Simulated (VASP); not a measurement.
Set up this calculation in VASP 6.6.1, as the native input.

```
Task                   : single point
Functional             : PBEsol
Potentials or basis    : VASP PAW PBE potentials, release 64 (Ta_pv, As, Au, O)
Cutoff                 : 520 eV
k mesh                 : 5 × 5 × 2
Occupations            : fermi-dirac, width 0.05 eV
Spin                   : no spin polarisation
Dipole correction      : no
Further INCAR settings : LREAL = Auto; ALGO = Normal; EDIFF = 1e-06; NBANDS = 84
```

The structure of Ta3AsAu2O13 lies in POSCAR:

```
Ta3AsAu2O13
1.0
    6.3107340743     -1.9293486102     -0.0063190882
    6.3107340743      1.9293486102     -0.0063190882
   -2.5030405791      0.0000000000     10.5649743455
Ta As Au O
3 1 2 13
Direct
    0.4203061742      0.4203061742      0.3535402325
    0.6074073768      0.6074073768      0.6770154784
    0.3345347806      0.3345347806      0.9892537041
    0.6248865149      0.6248865149      0.0040444220
    0.7162443556      0.7162443556      0.3484602387
    0.3074458589      0.3074458589      0.6329492548
    0.7016091372      0.7016091372      0.1572369389
    0.5623141465      0.5623141465      0.3445878939
    0.2749624516      0.2749624516      0.4454280460
    0.3308450248      0.3308450248      0.8178696789
    0.4836461508      0.4836461508      0.5506395007
    0.7572156331      0.7572156331      0.6270238749
    0.3600102819      0.3600102819      0.1815290202
    0.8799178365      0.8799178365      0.3659158732
    0.5737919688      0.5737919688      0.8358401900
    0.1182910215      0.1182910215      0.6708051965
    0.4931103706      0.4931103706      0.0314820712
    0.1637874824      0.1637874824      0.9872925609
    0.7896734333      0.7896734333      0.9790858242
```

These files were run (other wordings do the same):

INCAR

```
SYSTEM = Ta3AsAu2O13
PREC = Accurate ; ENCUT = 520
EDIFF = 1E-6 ; ISMEAR = -1
SIGMA = 0.05 ; LREAL = Auto
LASPH = .TRUE. ; NELM = 100
ALGO = Normal ; ISIF = 2
LWAVE = .FALSE. ; LCHARG = .FALSE.
GGA = PS ; NBANDS = 84
```

KPOINTS

```
regular mesh
0
G
  5 5 2
  0 0 0
```

Potentials or basis: VASP PAW PBE potentials, release 64 (Ta_pv, As, Au, O).

Run with:

```bash
$ cat potpaw_PBE.64/Ta_pv/POTCAR potpaw_PBE.64/As/POTCAR potpaw_PBE.64/Au/POTCAR potpaw_PBE.64/O/POTCAR > POTCAR
$ mpirun -np 1 vasp_std > vasp.out
```

It gave:

```yaml
Pressure: 0.9 GPa
Largest_force: 0.311 eV/Å
Band_gap_on_the_k_mesh: 0.03 eV (least direct gap 0.06 eV)
```

Caveat: the smearing spreads over this small gap; the PAW data sets were made with another functional, which shifts forces and pressure a little; spin-orbit coupling is left out, which moves the levels of the heavy elements.

Run time: 25 min on 1 thread of Intel(R) Xeon(R) Platinum 8259CL CPU @ 2.50GHz (Skylake/Cascade Lake), with other jobs on the host, peak memory 0.65 GiB.
